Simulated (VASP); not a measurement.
# HfB2 (P6/mmm) in VASP: notebook

Runs on HfB2. Level: PBE. Tasks: electric field gradients.

Program: VASP 6.6.1. These are calculated values, not measurements. Logs are shortened: lines on timing, memory, paths and dates and some standing lists are left out, and cuts for length are marked.

## 1. The cell of the first run

Symmetry: P6/mmm, No. 191, hexagonal system. Conventional cell: a = 3.140 Å, b = 3.140 Å, c = 3.480 Å, α = 90.00°, β = 90.00°, γ = 120.00°. Within 3.3 Å of Hf (site symmetry 6/mmm) lie 12 B at 2.51 Å and 6 Hf at 3.14 Å. B (site symmetry -6m2) has 3 B at 1.81 Å within 2.4 Å.

## 2. Electric field gradients, PBE

The input, INCAR:

```
SYSTEM = HfB2
ALGO = Normal
EDIFF = 1E-8
ENCUT = 420
GGA = PE
GGA_COMPAT = .FALSE.
ISIF = 2
ISMEAR = 1
LASPH = .TRUE.
LCHARG = .FALSE.
LEFG = .TRUE.
LREAL = .FALSE.
LWAVE = .FALSE.
NBANDS = 15
NELM = 120
PREC = Accurate
SIGMA = 0.01
```

The input, KPOINTS:

```
k-points
0
G
  17 17 13
  0 0 0
```

The input, POSCAR:

```
HfB2
1.0
    3.1400000000      0.0000000000      0.0000000000
   -1.5700000000      2.7193197679      0.0000000000
    0.0000000000      0.0000000000      3.4800000000
Hf B
1 2
Direct
    0.0000000000      0.0000000000      0.0000000000
    0.3333333333      0.6666666667      0.5000000000
    0.6666666667      0.3333333333      0.5000000000
```

Potentials or basis: VASP PAW PBE potentials, release 64 (Hf_pv, B).

Command:

```bash
cat potpaw_PBE.64/Hf_pv/POTCAR potpaw_PBE.64/B/POTCAR > POTCAR
mpirun -np 1 vasp_std > vasp.out
```

OUTCAR:

```text
SYSTEM = HfB2
   EDIFF = 1E-8
   ENCUT = 420
   GGA = PE
   ISIF = 2
   ISMEAR = 1
   LASPH = .TRUE.
   LREAL = .FALSE.
   NELM = 120
   PREC = Accurate

 ion  position               nearest neighbor table
   1  0.000  0.000  0.000-   2 2.51   3 2.51   2 2.51   3 2.51   3 2.51   3 2.51   2 2.51   2 2.51
                             3 2.51   3 2.51   2 2.51   2 2.51
   2  0.333  0.667  0.500-   3 1.81   3 1.81   3 1.81   1 2.51   1 2.51   1 2.51   1 2.51   1 2.51
                             1 2.51
   3  0.667  0.333  0.500-   2 1.81   2 1.81   2 1.81   1 2.51   1 2.51   1 2.51   1 2.51   1 2.51
                             1 2.51

  LATTYP: Found a hexagonal cell.
 ALAT       =     3.1400000000
 C/A-ratio  =     1.1082802548

  Lattice vectors:

 A1 = (   3.1400000000,   0.0000000000,   0.0000000000)
 A2 = (  -1.5700000000,   2.7193197679,   0.0000000000)
 A3 = (   0.0000000000,   0.0000000000,   3.4800000000)

Analysis of symmetry for initial positions (statically):
=====================================================================
 Subroutine PRICEL returns:
 Original cell was already a primitive cell.

 Routine SETGRP: Setting up the symmetry group for a
 hexagonal supercell.

 Subroutine GETGRP returns: Found 24 space group operations
 (whereof 24 operations were pure point group operations)
 out of a pool of 24 trial point group operations.

The static configuration has the point symmetry D_6h.

Analysis of symmetry for dynamics (positions and initial velocities):
=====================================================================
 Subroutine PRICEL returns:
 Original cell was already a primitive cell.

 Routine SETGRP: Setting up the symmetry group for a
 hexagonal supercell.

 Subroutine GETGRP returns: Found 24 space group operations
 (whereof 24 operations were pure point group operations)
 out of a pool of 24 trial point group operations.

The dynamic configuration has the point symmetry D_6h.

 Subroutine INISYM returns: Found 24 space group operations
 (whereof 24 operations are pure point group operations),
 and found     1 'primitive' translations

----------------------------------------------------------------------------------------

                                     Primitive cell

  volume of cell :      29.7146

  direct lattice vectors                    reciprocal lattice vectors
     3.140000000  0.000000000  0.000000000     0.318471338  0.183869512  0.000000000
    -1.570000000  2.719319768  0.000000000     0.000000000  0.367739025  0.000000000
     0.000000000  0.000000000  3.480000000     0.000000000  0.000000000  0.287356322

  length of vectors
     3.140000000  3.140000000  3.480000000     0.367739025  0.367739025  0.287356322

  position of ions in fractional coordinates (direct lattice)
     0.000000000  0.000000000  0.000000000
     0.333333333  0.666666667  0.500000000
     0.666666667  0.333333333  0.500000000

  ion indices of the primitive-cell ions
   primitive index   ion index
                 1           1
                 2           2
                 3           3

----------------------------------------------------------------------------------------

 KPOINTS: k-points

Automatic generation of k-mesh.
 Grid dimensions read from file:
 generate k-points for:   17   17   13

 Generating k-lattice:

  Cartesian coordinates                     Fractional coordinates (reciprocal lattice)
     0.018733608  0.010815854  0.000000000     0.058823529  0.000000000  0.000000000
     0.000000000  0.021631707  0.000000000     0.000000000  0.058823529  0.000000000
     0.000000000  0.000000000  0.022104332     0.000000000  0.000000000  0.076923077

  Length of vectors
     0.021631707  0.021631707  0.022104332

  Shift w.r.t. Gamma in fractional coordinates (k-lattice)
     0.000000000  0.000000000  0.000000000

 Subroutine IBZKPT returns following result:
[... 46 lines left out ...]
   LASPH  =      T    aspherical Exc in radial PAW
   ENCUT  =  420.0 eV  30.87 Ry    5.56 a.u.   5.25  5.25  5.82*2*pi/ulx,y,z
   NELM   =    120;   NELMIN=  2; NELMDL= -5     # of ELM steps
   EDIFF  = 0.1E-07   stopping-criterion for ELM
   LREAL  =      F    real-space projection
   EDIFFG = 0.1E-06   stopping-criterion for IOM
   NSW    =      0    number of steps for IOM
   IBRION =     -1    ionic relax: 0-MD 1-quasi-New 2-CG
   NFREE  =      0    steps in history (QN), initial steepest desc. (CG)
   ISIF   =      2    stress and relaxation
   ISYM   =      2    0-nonsym 1-usesym 2-fastsym
   POTIM  = 0.5000    time-step for ionic-motion
   TEBEG  =    0.0;   TEEND  =   0.0 temperature during run
   PSTRESS=    0.0 pullay stress
   NELECT =      16.0000    total number of electrons
   NUPDOWN=      -1.0000    fix difference up-down
   EMIN   =  10.00;   EMAX   =-10.00  energy-range for DOS
   EFERMI =   0.00;   METHOD = LEGACY
   ISMEAR =     1;   SIGMA  =   0.01  broadening in eV -4-tet -1-fermi 0-gaus
   EFERMI_NEDOS =   21; number of points for ismear=-14 and -15
   IALGO  =     38    algorithm
   IMIX   =      4    mixing-type and parameters
     AMIX     =   0.40;   BMIX     =  1.00
     AMIX_MAG =   1.60;   BMIX_MAG =  1.00
  volume/ion in A,a.u.               =       9.90        66.84
  Fermi-wavevector in a.u.,A,eV,Ry     =   1.331860  2.516850 24.134693  1.773850
  Thomas-Fermi vector in A             =   2.460838
   LORBIT       =      0    0 simple, 1 ext, 2 COOP (PROOUT), +10 PAW based schemes
   GGA     = PE    functional components
   LHFCALC =     F    Hartree Fock is set to
   AEXX    =    0.0000 exact exchange contribution
   IVDW    =     0    specifies the selected vdW correction
   LEPSILON=     F    determine dielectric tensor
   LRPA    =     F    only Hartree local field effects (RPA)
 non-spin polarized calculation
 Methfessel and Paxton  Order N= 1 SIGMA  =   0.01
  energy-cutoff  :      420.00
  volume of cell :       29.71
 maximum number of plane-waves:       600
 NGX is ok and might be reduce to    24

 number of electron      16.0000002 magnetization

 Free energy of the ion-electron system (eV)
  ---------------------------------------------------
  ext. energy  EPLUGINS =         0.00000000
  ---------------------------------------------------
  free energy    TOTEN  =       -26.39991274 eV

  energy without entropy =      -26.39989931  energy(sigma->0) =      -26.39990826

 E-fermi :   7.7571     XC(G=0): -12.5969

 val. band max:        7.7535928550   @ k =   0.2353   0.1765   0.0769
 cond. band min:       7.8299355239   @ k =   0.0588   0.0588   0.4615
 fundamental gap:      0.0763426689
 Fermi energy:         7.7570892594

 k-point     1 :       0.0000    0.0000    0.0000
  band No.  band energies     occupation
      1     -22.9622      2.00000
      2     -22.4636      2.00000
      3     -22.4636      2.00000
      4      -6.0841      2.00000
      5       4.6682      2.00000
      6       4.7728      2.00000
      7       4.7728      2.00000
      8       4.8890      2.00000
      9      11.6977      0.00000
     10      11.6977      0.00000
     11      12.3324      0.00000
     12      12.3324      0.00000
     13      12.6608      0.00000
     14      12.6608      0.00000
[... 401 lines left out ...]
      2     -22.8725      2.00000
      3     -22.6315      2.00000
      4      -4.2460      2.00000
      5       1.6706      2.00000
      6       3.2250      2.00000
      7       3.9962      2.00000
      8       6.5288      2.00000
      9       8.9593      0.00000
     10       9.1513      0.00000
     11      12.3655      0.00000
     12      14.0462      0.00000
     13      14.6385      0.00000
     14      14.6595      0.00000
     15      16.6801      0.00000

 [... further k-points ...]

------------------------ aborting loop because EDIFF is reached ----------------------------------------

  FORCE on cell =-STRESS in cart. coord.  units (eV):
  Direction    XX          YY          ZZ          XY          YZ          ZX
  --------------------------------------------------------------------------------------
  -------------------------------------------------------------------------------------
  Total        0.1755283      0.1755283      0.1937418      0.0000000      0.0000000      0.0000000
  in kB        9.4642994      9.4642994     10.4463563      0.0000000      0.0000000      0.0000000
  external PRESSURE =       9.7916517 kB  Pullay stress =       0.0000000 kB

 VOLUME and BASIS-vectors are now :
 -----------------------------------------------------------------------------
  energy-cutoff  :      420.00
  volume of cell :       29.71
      direct lattice vectors                 reciprocal lattice vectors
     3.140000000  0.000000000  0.000000000     0.318471338  0.183869512  0.000000000
    -1.570000000  2.719319768  0.000000000     0.000000000  0.367739025  0.000000000
     0.000000000  0.000000000  3.480000000     0.000000000  0.000000000  0.287356322

 POSITION                                       TOTAL-FORCE (eV/Angst)
 -----------------------------------------------------------------------------------
      0.00000      0.00000      0.00000         0.000000      0.000000      0.000000
     -0.00000      1.81288      1.74000         0.000000      0.000000      0.000000
      1.57000      0.90644      1.74000        -0.000000      0.000000      0.000000
 -----------------------------------------------------------------------------------
    total drift:                               -0.000000      0.000000      0.000000

  FREE ENERGIE OF THE ION-ELECTRON SYSTEM (eV)
  ---------------------------------------------------
  free  energy   TOTEN  =       -26.3999127352 eV

  energy  without entropy=      -26.3998993114  energy(sigma->0) =      -26.39990826

 Electric field gradients (V/A^2)
---------------------------------------------------------------------
 ion       V_xx      V_yy      V_zz      V_xy      V_xz      V_yz
---------------------------------------------------------------------
   1     -38.686   -38.686    77.372     0.000    -0.000     0.000
   2      -0.799    -0.799     1.597    -0.000     0.000     0.000
   3      -0.799    -0.799     1.597    -0.000     0.000     0.000
---------------------------------------------------------------------

 Electric field gradients after diagonalization (V/A^2)
 (convention: |V_zz| > |V_xx| > |V_yy|)
----------------------------------------------------------------------
 ion       V_xx      V_yy      V_zz     asymmetry (V_yy - V_xx)/ V_zz
----------------------------------------------------------------------
   1     -38.686   -38.686    77.372       0.000
   2      -0.799    -0.799     1.597       0.000
   3      -0.799    -0.799     1.597       0.000
----------------------------------------------------------------------

           NMR quadrupolar parameters

 Cq : quadrupolar parameter    Cq=e*Q*V_zz/h
 eta: asymmetry parameters     (V_yy - V_xx)/ V_zz
 Q  : nuclear electric quadrupole moment in mb (millibarn)
----------------------------------------------------------------------
 ion       Cq(MHz)       eta       Q (mb)
----------------------------------------------------------------------
   1       0.187       0.000       1.000
   2       0.004       0.000       1.000
   3       0.004       0.000       1.000
----------------------------------------------------------------------
```

It took 61 s on 1 thread of Intel Xeon (Emerald Rapids), shared host; peak memory 0.2 GiB.

What came out:

* Free energy: -26.3999 eV
* Pressure: 1.0 GPa
* Band gap on the k mesh: zero (bands 8 and 9 overlap by 1.43 eV)
* Largest electric field gradient by atom: Hf +77.4; B +1.6 V/Å²

Levels at points of the mesh, in eV from the Fermi level:
| k point | band 6 | band 7 | band 8 | band 9 | band 10 | band 11 |
| --- | --- | --- | --- | --- | --- | --- |
| (0.00, 0.00, 0.00) | -2.98 | -2.98 | -2.87 | 3.94 | 3.94 | 4.58 |

Electric field gradients, principal values (V/Å²):
```
atom    least   middle  greatest (by size)
1 Hf  -38.686  -38.686              77.372
 2 B   -0.799   -0.799               1.597
 3 B   -0.799   -0.799               1.597
```

Caveat: without QUAD_EFG the Cq values of the log hold for a quadrupole moment of 1 mb, not for the nuclei; spin-orbit coupling is left out, which moves the levels of the heavy elements.

## 3. Electric field gradients, PBE, non-collinear spin, zero start, spin-orbit coupling

The input, INCAR:

```
SYSTEM = HfB2
PREC = Accurate ; ENCUT = 520
EDIFF = 1E-8 ; ISMEAR = -1
SIGMA = 0.05 ; LREAL = .FALSE.
LASPH = .TRUE. ; NELM = 150
ALGO = Normal ; ISIF = 2
LWAVE = .FALSE. ; LCHARG = .FALSE.
MAGMOM = 0 0 0 0 0 0 0 0 0 ; LORBIT = 11
LSORBIT = .TRUE. ; GGA_COMPAT = .FALSE.
LORBMOM = .TRUE. ; LMAXMIX = 4
GGA = PE ; LEFG = .TRUE.
NBANDS = 29
```

The input, KPOINTS:

```
regular mesh
0
G
  17 17 13
  0 0 0
```

POSCAR is that of step 2.

Potentials or basis: VASP PAW PBE potentials, release 64 (Hf_pv, B).

Command:

```bash
cat potpaw_PBE.64/Hf_pv/POTCAR potpaw_PBE.64/B/POTCAR > POTCAR
mpirun -np 1 vasp_ncl > vasp.out
```

OUTCAR:

```text
SYSTEM = HfB2
   PREC = Accurate
   ENCUT = 520
   EDIFF = 1E-8
   ISMEAR = -1
   LREAL = .FALSE.
   LASPH = .TRUE.
   NELM = 150
   ISIF = 2
   LORBIT = 11
   LSORBIT = .TRUE.
   GGA = PE

 ion  position               nearest neighbor table
   1  0.000  0.000  0.000-   2 2.51   3 2.51   2 2.51   3 2.51   3 2.51   3 2.51   2 2.51   2 2.51
                             3 2.51   3 2.51   2 2.51   2 2.51
   2  0.333  0.667  0.500-   3 1.81   3 1.81   3 1.81   1 2.51   1 2.51   1 2.51   1 2.51   1 2.51
                             1 2.51
   3  0.667  0.333  0.500-   2 1.81   2 1.81   2 1.81   1 2.51   1 2.51   1 2.51   1 2.51   1 2.51
                             1 2.51

  LATTYP: Found a hexagonal cell.
 ALAT       =     3.1400000000
 C/A-ratio  =     1.1082802548

  Lattice vectors:

 A1 = (   3.1400000000,   0.0000000000,   0.0000000000)
 A2 = (  -1.5700000000,   2.7193197679,   0.0000000000)
 A3 = (   0.0000000000,   0.0000000000,   3.4800000000)

Analysis of symmetry for initial positions (statically):
=====================================================================
 Subroutine PRICEL returns:
 Original cell was already a primitive cell.

[... 1052 lines left out ...]
    -0.0078352    -0.0015987     0.0000000    -0.0015987     0.0000000
 l=   3
     0.0000000     0.0000000     0.0000000     0.0000000     0.0000000     0.0000000     0.0000000
     0.0000000     0.0000000     0.0000000     0.0000000     0.0000000     0.0000000     0.0000000
     0.0000000     0.0000000     0.0000000     0.0000000     0.0000000     0.0000000     0.0000000
     0.0000000     0.0000000     0.0000000     0.0000000     0.0000000     0.0000000     0.0000000
[... 29 lines left out ...]
 l=   2
     0.0000000     0.0000000     0.0000000     0.0000000     0.0000000
     0.0000000     0.0000000     0.0000000     0.0000000     0.0000000
     0.0000000     0.0000000     0.0000000     0.0000000     0.0000000
     0.0000000     0.0000000     0.0000000     0.0000000     0.0000000
     0.0000000     0.0000000     0.0000000     0.0000000     0.0000000
 l=   3
     0.0000000     0.0000000     0.0000000     0.0000000     0.0000000     0.0000000     0.0000000
     0.0000000     0.0000000     0.0000000     0.0000000     0.0000000     0.0000000     0.0000000
     0.0000000     0.0000000     0.0000000     0.0000000     0.0000000     0.0000000     0.0000000
     0.0000000     0.0000000     0.0000000     0.0000000     0.0000000     0.0000000     0.0000000
     0.0000000     0.0000000     0.0000000     0.0000000     0.0000000     0.0000000     0.0000000
     0.0000000     0.0000000     0.0000000     0.0000000     0.0000000     0.0000000     0.0000000
     0.0000000     0.0000000     0.0000000     0.0000000     0.0000000     0.0000000     0.0000000

 total charge

# of ion       s       p       d       tot
------------------------------------------
    1        0.298   6.632   1.844   8.773
    2        0.664   1.275   0.000   1.939
    3        0.664   1.275   0.000   1.939
--------------------------------------------------
tot          1.626   9.182   1.844  12.651

 magnetization (x)

# of ion       s       p       d       tot
------------------------------------------
    1        0.000  -0.000   0.000   0.000
    2        0.000   0.000   0.000   0.000
    3        0.000   0.000   0.000   0.000
--------------------------------------------------
tot          0.000   0.000   0.000   0.000

 magnetization (y)

# of ion       s       p       d       tot
------------------------------------------
    1        0.000  -0.000   0.000  -0.000
    2        0.000   0.000   0.000   0.000
    3        0.000   0.000   0.000   0.000
--------------------------------------------------
tot          0.000  -0.000   0.000   0.000

 magnetization (z)

# of ion       s       p       d       tot
------------------------------------------
    1        0.000   0.000   0.000   0.000
    2        0.000   0.000   0.000   0.000
    3        0.000   0.000   0.000   0.000
--------------------------------------------------
tot          0.000   0.000   0.000   0.000
```

OSZICAR:

```text
N       E                     dE             d eps       ncg     rms          rms(c)
DAV:   1     0.470414999660E+02    0.47041E+02   -0.78638E+03 13398   0.106E+03
DAV:   2    -0.266362493472E+02   -0.73678E+02   -0.69202E+02 15743   0.270E+02
DAV:   3    -0.294350940019E+02   -0.27988E+01   -0.27659E+01 17999   0.392E+01
DAV:   4    -0.294546727533E+02   -0.19579E-01   -0.19549E-01 16906   0.349E+00
DAV:   5    -0.294548129557E+02   -0.14020E-03   -0.14018E-03 16905   0.277E-01    0.585E+01
DAV:   6    -0.271699994700E+02    0.22848E+01   -0.30998E+00 16241   0.126E+01    0.407E+01
DAV:   7    -0.270967292840E+02    0.73270E-01   -0.97137E-01 17066   0.698E+00    0.208E+01
DAV:   8    -0.270864915590E+02    0.10238E-01   -0.40979E-02 16395   0.139E+00    0.494E+00
DAV:   9    -0.270657840804E+02    0.20707E-01   -0.63610E-02 15982   0.191E+00    0.895E-01
DAV:  10    -0.270652260684E+02    0.55801E-03   -0.74401E-03 15799   0.648E-01    0.340E-01
DAV:  11    -0.270651700977E+02    0.55971E-04   -0.15000E-04 16732   0.103E-01    0.205E-01
DAV:  12    -0.270651602856E+02    0.98120E-05   -0.54489E-05 16359   0.549E-02    0.207E-02
DAV:  13    -0.270651594850E+02    0.80061E-06   -0.38462E-06 16089   0.154E-02    0.204E-02
DAV:  14    -0.270651592458E+02    0.23917E-06   -0.47537E-07 17058   0.492E-03    0.234E-03
DAV:  15    -0.270651592488E+02   -0.30007E-08   -0.10643E-08 13567   0.756E-04
   1 F= -.27065159E+02 E0= -.27064322E+02  d E =-.167482E-02  mag=     0.0000     0.0000     0.0000
```

It took 6.2 min on 1 thread of Oxide Virtual Turin-like, shared host; peak memory 0.38 GiB.

What came out:

| Property | Result |
| --- | --- |
| Free energy | -27.0652 eV |
| Pressure | 1.0 GPa |
| Net moment | 0.00 μB per cell |
| Largest electric field gradient by atom | Hf +77.1; B +1.7 V/Å² |
| Valence electrons inside the program's atomic spheres | Hf 8.77; B 1.94 |

Stress tensor (GPa, compression positive):
```
0.96 0.00 0.00
0.00 0.96 0.00
0.00 0.00 1.09
```

Moments on the atoms (μB; x, y, z):
```
Hf  0.00 0.00 0.00
B   0.00 0.00 0.00
B   0.00 0.00 0.00
```

Electric field gradients, principal values (V/Å²):
```
atom    least   middle  greatest (by size)
1 Hf  -38.526  -38.526              77.053
 2 B   -0.832   -0.832               1.663
 3 B   -0.832   -0.832               1.663
```

Caveat: without QUAD_EFG the Cq values of the log hold for a quadrupole moment of 1 mb, not for the nuclei.

The gap in the log of VASP goes by the Fermi energy; the results here count the filled bands.